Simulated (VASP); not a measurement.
# Ga2SiS (P3m1) in VASP: notebook

The runs below take Ga2SiS through single point, with PBE.

Everything below comes from runs of VASP 6.6.1. Logs are shortened: lines on timing, memory, paths and dates and some standing lists are left out, and cuts for length are marked.

## Step 1: The cell of the first run

Symmetry: P3m1, No. 156, trigonal system. Conventional cell: a = 3.946 Å, b = 3.946 Å, c = 7.042 Å, α = 90.00°, β = 90.00°, γ = 120.00°. Ga (site symmetry 3m) has 1 S at 2.28 Å and 1 Si at 2.67 Å and 3 Ga at 2.79 Å within 3.0 Å. Within 3.3 Å of Ga (site symmetry 3m) lie 3 Si at 2.51 Å and 3 Ga at 2.79 Å. Within 2.8 Å of Si (site symmetry 3m) lie 1 S at 2.09 Å and 4 Ga at 2.51 to 2.67 Å. S (site symmetry 3m) has 1 Si at 2.09 Å and 1 Ga at 2.28 Å within 2.8 Å.

The cell was generated, and may not be a known phase.

## Step 2: Single point, PBE

The input, INCAR:

```
SYSTEM = Ga2SiS
PREC = Accurate
ENCUT = 500
EDIFF = 1E-6
ISMEAR = 0
SIGMA = 0.15
LREAL = .FALSE.
LASPH = .TRUE.
NELM = 120
ALGO = Normal
ISIF = 2
LWAVE = .FALSE.
LCHARG = .FALSE.
GGA = PE
NBANDS = 26
GGA_COMPAT = .FALSE.
```

The input, KPOINTS:

```
Automatic mesh
0
G
  4 4 3
  0 0 0
```

The input, POSCAR:

```
Ga2SiS
1.0
    3.9464886562      0.0000000000      0.0000000000
   -1.9732443281      3.4177594320      0.0000000000
    0.0000000000      0.0000000000      7.0421594571
Ga Si S
2 1 1
Direct
    0.3333333333      0.6666666667      0.0532435300
    0.0000000000      0.0000000000      0.8240551894
    0.3333333333      0.6666666667      0.6738468142
    0.3333333333      0.6666666667      0.3771935564
```

Potentials or basis: VASP PAW PBE potentials, release 64 (Ga_d, Si, S).

Run with:

```console
$ cat potpaw_PBE.64/Ga_d/POTCAR potpaw_PBE.64/Si/POTCAR potpaw_PBE.64/S/POTCAR > POTCAR
$ mpirun -np 1 vasp_std > vasp.out
```

OUTCAR:

```text
SYSTEM = Ga2SiS
   PREC = Accurate
   ENCUT = 500
   EDIFF = 1E-6
   ISMEAR = 0
   LREAL = .FALSE.
   LASPH = .TRUE.
   NELM = 120
   ISIF = 2
   GGA = PE

 ion  position               nearest neighbor table
   1  0.333  0.667  0.053-   4 2.28   3 2.67   2 2.79   2 2.79   2 2.79
   2  0.000  0.000  0.824-   3 2.51   3 2.51   3 2.51   1 2.79   1 2.79   1 2.79
   3  0.333  0.667  0.674-   4 2.09   2 2.51   2 2.51   2 2.51   1 2.67
   4  0.333  0.667  0.377-   3 2.09   1 2.28

  LATTYP: Found a hexagonal cell.
 ALAT       =     3.9464886562
 C/A-ratio  =     1.7844114276

  Lattice vectors:

 A1 = (   3.9464886562,   0.0000000000,   0.0000000000)
 A2 = (  -1.9732443281,   3.4177594320,   0.0000000000)
 A3 = (   0.0000000000,   0.0000000000,   7.0421594571)

Analysis of symmetry for initial positions (statically):
=====================================================================
 Subroutine PRICEL returns:
 Original cell was already a primitive cell.

 Routine SETGRP: Setting up the symmetry group for a
 hexagonal supercell.

 Subroutine GETGRP returns: Found  6 space group operations
 (whereof  6 operations were pure point group operations)
 out of a pool of 24 trial point group operations.

The static configuration has the point symmetry C_3v.

Analysis of symmetry for dynamics (positions and initial velocities):
=====================================================================
 Subroutine PRICEL returns:
 Original cell was already a primitive cell.

 Routine SETGRP: Setting up the symmetry group for a
 hexagonal supercell.

 Subroutine GETGRP returns: Found  6 space group operations
 (whereof  6 operations were pure point group operations)
 out of a pool of 24 trial point group operations.

The dynamic configuration has the point symmetry C_3v.

 Subroutine INISYM returns: Found  6 space group operations
 (whereof  6 operations are pure point group operations),
 and found     1 'primitive' translations

----------------------------------------------------------------------------------------

                                     Primitive cell

  volume of cell :      94.9857

  direct lattice vectors                    reciprocal lattice vectors
     3.946488656  0.000000000  0.000000000     0.253389807  0.146294673  0.000000000
    -1.973244328  3.417759432  0.000000000     0.000000000  0.292589347  0.000000000
     0.000000000  0.000000000  7.042159457     0.000000000  0.000000000  0.142001897

  length of vectors
     3.946488656  3.946488656  7.042159457     0.292589347  0.292589347  0.142001897

  position of ions in fractional coordinates (direct lattice)
     0.333333333  0.666666667  0.053243530
     0.000000000  0.000000000  0.824055189
     0.333333333  0.666666667  0.673846814
     0.333333333  0.666666667  0.377193556

  ion indices of the primitive-cell ions
   primitive index   ion index
                 1           1
                 2           2
                 3           3
                 4           4

----------------------------------------------------------------------------------------

 KPOINTS: Automatic mesh

Automatic generation of k-mesh.
 Grid dimensions read from file:
 generate k-points for:    4    4    3

 Generating k-lattice:

  Cartesian coordinates                     Fractional coordinates (reciprocal lattice)
     0.063347452  0.036573668  0.000000000     0.250000000  0.000000000  0.000000000
     0.000000000  0.073147337  0.000000000     0.000000000  0.250000000  0.000000000
     0.000000000  0.000000000  0.047333966     0.000000000  0.000000000  0.333333333

  Length of vectors
     0.073147337  0.073147337  0.047333966

  Shift w.r.t. Gamma in fractional coordinates (k-lattice)
     0.000000000  0.000000000  0.000000000

 Subroutine IBZKPT returns following result:
 ===========================================

 Found      9 irreducible k-points:

 Following reciprocal coordinates:
            Coordinates               Weight
  0.000000  0.000000  0.000000      1.000000
  0.250000  0.000000  0.000000      6.000000
  0.500000  0.000000  0.000000      3.000000
  0.250000  0.250000  0.000000      6.000000
  0.000000  0.000000  0.333333      2.000000
  0.250000  0.000000  0.333333      6.000000
  0.000000  0.250000  0.333333      6.000000
  0.500000  0.000000  0.333333      6.000000
  0.250000  0.250000  0.333333     12.000000
   k-points           NKPTS =      9   k-points in BZ     NKDIM =      9   number of bands    NBANDS=     26
   number of dos      NEDOS =    301   number of ions     NIONS =      4
   total plane-waves  NPLWV =  48600
   dimension x,y,z NGX =    30 NGY =   30 NGZ =   54
   dimension x,y,z NGXF=    60 NGYF=   60 NGZF=  108
   ions per type =               2   1   1
   NGX,Y,Z   is equivalent  to a cutoff of  12.64, 12.64, 12.75 a.u.
   NGXF,Y,Z  is equivalent  to a cutoff of  25.28, 25.28, 25.50 a.u.
 SYSTEM =  Ga2SiS
   PREC   = accura    normal or accurate (medium, high low for compatibility)
   ISTART =      0    job   : 0-new  1-cont  2-samecut
   ICHARG =      2    charge: 1-file 2-atom 10-const
   ISPIN  =      1    spin polarized calculation?
   LNONCOLLINEAR =      F non collinear calculations
   LSORBIT =      F    spin-orbit coupling
   LASPH  =      T    aspherical Exc in radial PAW
   ENCUT  =  500.0 eV  36.75 Ry    6.06 a.u.   7.20  7.20 12.84*2*pi/ulx,y,z
   NELM   =    120;   NELMIN=  2; NELMDL= -5     # of ELM steps
   EDIFF  = 0.1E-05   stopping-criterion for ELM
   LREAL  =      F    real-space projection
[... 7 lines left out ...]
   TEBEG  =    0.0;   TEEND  =   0.0 temperature during run
   PSTRESS=    0.0 pullay stress
   NELECT =      36.0000    total number of electrons
   NUPDOWN=      -1.0000    fix difference up-down
   EMIN   =  10.00;   EMAX   =-10.00  energy-range for DOS
   EFERMI =   0.00;   METHOD = LEGACY
   ISMEAR =     0;   SIGMA  =   0.15  broadening in eV -4-tet -1-fermi 0-gaus
   EFERMI_NEDOS =   21; number of points for ismear=-14 and -15
   IALGO  =     38    algorithm
   IMIX   =      4    mixing-type and parameters
     AMIX     =   0.40;   BMIX     =  1.00
     AMIX_MAG =   1.60;   BMIX_MAG =  1.00
  volume/ion in A,a.u.               =      23.75       160.25
  Fermi-wavevector in a.u.,A,eV,Ry     =   1.184740  2.238833 19.097247  1.403608
  Thomas-Fermi vector in A             =   2.320948
   LORBIT       =      0    0 simple, 1 ext, 2 COOP (PROOUT), +10 PAW based schemes
   GGA     = PE    functional components
   LHFCALC =     F    Hartree Fock is set to
   AEXX    =    0.0000 exact exchange contribution
   IVDW    =     0    specifies the selected vdW correction
   LEPSILON=     F    determine dielectric tensor
   LRPA    =     F    only Hartree local field effects (RPA)
 non-spin polarized calculation
 Gauss-broadening in eV      SIGMA  =   0.15
  energy-cutoff  :      500.00
  volume of cell :       94.99
 maximum number of plane-waves:      2424
 NGX is ok and might be reduce to    30
   NGX = 15   NGY = 15   NGZ = 25

 number of electron      36.0000010 magnetization

 Free energy of the ion-electron system (eV)
  ---------------------------------------------------
  ext. energy  EPLUGINS =         0.00000000
  ---------------------------------------------------
  free energy    TOTEN  =       -14.64957367 eV

  energy without entropy =      -14.62878891  energy(sigma->0) =      -14.63918129

 E-fermi :   3.4476     XC(G=0):  -9.0963

 val. band max:        3.1855666277   @ k =   0.5000   0.0000   0.0000
 cond. band min:       3.5410068345   @ k =   0.2500   0.2500   0.3333
 fundamental gap:      0.3554402068
 Fermi energy:         3.4475727196

 k-point     1 :       0.0000    0.0000    0.0000
  band No.  band energies     occupation
      1     -11.8819      2.00000
      2     -11.7263      2.00000
      3     -11.7263      2.00000
      4     -11.6780      2.00000
      5     -11.6780      2.00000
      6     -11.3772      2.00000
[... 18 lines left out ...]
     25       8.7145      0.00000
     26      10.7497      0.00000

 k-point     2 :       0.2500    0.0000    0.0000
  band No.  band energies     occupation
      1     -11.8726      2.00000
      2     -11.7203      2.00000
      3     -11.7120      2.00000
      4     -11.6794      2.00000
      5     -11.6628      2.00000
      6     -11.3933      2.00000
[... 18 lines left out ...]
     25      10.1959      0.00000
     26      10.3797      0.00000

 k-point     3 :       0.5000    0.0000    0.0000
  band No.  band energies     occupation
      1     -11.8644      2.00000
      2     -11.7150      2.00000
      3     -11.6945      2.00000
      4     -11.6793      2.00000
      5     -11.6465      2.00000
      6     -11.4080      2.00000
[... 18 lines left out ...]
     25      10.2434      0.00000
     26      11.6373      0.00000

 k-point     4 :       0.2500    0.2500    0.0000
  band No.  band energies     occupation
      1     -11.8634      2.00000
      2     -11.7171      2.00000
      3     -11.6928      2.00000
      4     -11.6722      2.00000
      5     -11.6548      2.00000
      6     -11.4076      2.00000
[... 18 lines left out ...]
     25      10.9135      0.00000
     26      10.9505      0.00000

 k-point     5 :       0.0000    0.0000    0.3333
  band No.  band energies     occupation
      1     -11.8700      2.00000
      2     -11.7263      2.00000
      3     -11.7263      2.00000
      4     -11.6780      2.00000
      5     -11.6780      2.00000
      6     -11.3771      2.00000
[... 18 lines left out ...]
     25       8.4405      0.00000
     26      10.5247      0.00000

 k-point     6 :       0.2500    0.0000    0.3333
  band No.  band energies     occupation
      1     -11.8606      2.00000
      2     -11.7203      2.00000
      3     -11.7119      2.00000
      4     -11.6794      2.00000
      5     -11.6628      2.00000
      6     -11.3983      2.00000
[... 18 lines left out ...]
     25       9.7479      0.00000
     26      10.2619      0.00000

 k-point     7 :       0.0000    0.2500    0.3333
  band No.  band energies     occupation
      1     -11.8606      2.00000
      2     -11.7202      2.00000
      3     -11.7121      2.00000
      4     -11.6797      2.00000
      5     -11.6628      2.00000
      6     -11.3978      2.00000
[... 18 lines left out ...]
     25       9.8373      0.00000
     26      10.2680      0.00000

 k-point     8 :       0.5000    0.0000    0.3333
  band No.  band energies     occupation
      1     -11.8518      2.00000
      2     -11.7149      2.00000
      3     -11.6945      2.00000
      4     -11.6798      2.00000
      5     -11.6466      2.00000
      6     -11.4144      2.00000
[... 18 lines left out ...]
     25      10.5848      0.00000
     26      11.3734      0.00000

 k-point     9 :       0.2500    0.2500    0.3333
  band No.  band energies     occupation
      1     -11.8509      2.00000
      2     -11.7170      2.00000
      3     -11.6928      2.00000
      4     -11.6722      2.00000
      5     -11.6550      2.00000
      6     -11.4144      2.00000
[... 18 lines left out ...]
     25       9.7414      0.00000
     26      11.7565      0.00000

------------------------ aborting loop because EDIFF is reached ----------------------------------------

  FORCE on cell =-STRESS in cart. coord.  units (eV):
  Direction    XX          YY          ZZ          XY          YZ          ZX
  --------------------------------------------------------------------------------------
  -------------------------------------------------------------------------------------
  Total        0.0111592      0.0111592      0.0701872      0.0000000      0.0000000      0.0000000
  in kB        0.1882285      0.1882285      1.1838873      0.0000000      0.0000000      0.0000000
  external PRESSURE =       0.5201148 kB  Pullay stress =       0.0000000 kB

 VOLUME and BASIS-vectors are now :
 -----------------------------------------------------------------------------
  energy-cutoff  :      500.00
  volume of cell :       94.99
      direct lattice vectors                 reciprocal lattice vectors
     3.946488656  0.000000000  0.000000000     0.253389807  0.146294673  0.000000000
    -1.973244328  3.417759432  0.000000000     0.000000000  0.292589347  0.000000000
     0.000000000  0.000000000  7.042159457     0.000000000  0.000000000  0.142001897

 POSITION                                       TOTAL-FORCE (eV/Angst)
 -----------------------------------------------------------------------------------
     -0.00000      2.27851      0.37495         0.000000     -0.000000     -0.007094
      0.00000      0.00000      5.80313        -0.000000     -0.000000      0.009271
     -0.00000      2.27851      4.74534        -0.000000      0.000000     -0.038261
     -0.00000      2.27851      2.65626         0.000000     -0.000000      0.036083
 -----------------------------------------------------------------------------------
    total drift:                                0.000000      0.000000     -0.001293

  FREE ENERGIE OF THE ION-ELECTRON SYSTEM (eV)
  ---------------------------------------------------
  free  energy   TOTEN  =       -14.6495736732 eV

  energy  without entropy=      -14.6287889150  energy(sigma->0) =      -14.63918129
```

Run time: 55 s. Hardware: 1 thread of Intel Xeon 8481C, shared host; peak memory 0.21 GiB.

What came out:

- Free energy: -14.6496 eV
- Pressure: 0.1 GPa
- Largest force: 0.038 eV/Å
- Band gap on the k mesh: zero (bands 18 and 19 overlap by 1.37 eV)

Forces on the atoms (eV/Å):
```
Ga   0.000  0.000 -0.007
Ga   0.000  0.000  0.009
Si   0.000  0.000 -0.038
S    0.000  0.000  0.036
```

Stress tensor (GPa, compression positive):
```
0.02 0.00 0.00
0.00 0.02 0.00
0.00 0.00 0.12
```

Caveat: the k points lie up to 0.46 Å⁻¹ apart, too coarse for converged energies and pressures of a metal.

## Step 3: Single point, PBE

This run uses another cell than the first one, of 23.17 Å³/atom.

The input, INCAR:

```
PREC = Accurate ; ENCUT = 500
EDIFF = 1E-6 ; ISMEAR = 0
SIGMA = 0.15 ; LREAL = F
LASPH = T ; NELM = 120
ALGO = Normal ; ISIF = 2
LWAVE = F ; LCHARG = F
GGA = PE ; NBANDS = 26
GGA_COMPAT = F
```

The input, KPOINTS:

```
Automatic mesh
0
Gamma
  4 4 3
```

The input, POSCAR:

```
Ga2SiS
1.0
    4.0028910001      0.0000000031      0.0000000000
   -2.0014455027      3.4666052931      0.0000000000
    0.0000000000      0.0000000000      6.6785316773
Ga Si S
2 1 1
Direct
    0.3333333333      0.6666666667      0.1614533236
    0.6666666667      0.3333333333      0.7470758840
    0.6666666667      0.3333333333      0.1130375893
    0.0000000000      0.0000000000      0.6045312031
```

Potentials or basis: VASP PAW PBE potentials, release 64 (Ga_d, Si, S).

Run with:

```console
$ cat potpaw_PBE.64/Ga_d/POTCAR potpaw_PBE.64/Si/POTCAR potpaw_PBE.64/S/POTCAR > POTCAR
$ mpirun -np 1 vasp_std > vasp.out
```

Run time: 26 s. Hardware: 1 thread of Intel Xeon 8481C, shared host; peak memory 0.2 GiB.

The run converged. Its results:

```yaml
Free_energy: -15.6096 eV
Pressure: 0.2 GPa
Largest_force: 0.020 eV/Å
Band_gap_on_the_k_mesh: zero (bands 18 and 19 overlap by 0.03 eV)
```

Forces on the atoms (eV/Å):
```
Ga   0.000  0.000 -0.020
Ga   0.000  0.000 -0.009
Si   0.000  0.000  0.014
S    0.000  0.000  0.016
```

Stress tensor (GPa, compression positive):
```
-0.11  0.00  0.00
 0.00 -0.11  0.00
 0.00  0.00  0.76
```

Levels at points of the mesh, in eV from the Fermi level:
```csv
k point,band 15,band 16,band 17,band 18,band 19,band 20,band 21,band 22
"(0.00, 0.00, 0.00)",-2.68,-1.06,-0.98,-0.02,-0.02,2.09,3.72,3.72
"(0.50, 0.00, 0.00)",-3.61,-3.57,-2.42,-1.37,0.84,1.54,2.12,4.39
```

Caveat: the k points lie up to 0.45 Å⁻¹ apart; semilocal functionals underestimate gaps, and a narrow one can read as zero.

The gap in the log of VASP goes by the Fermi energy; the results here count the filled bands.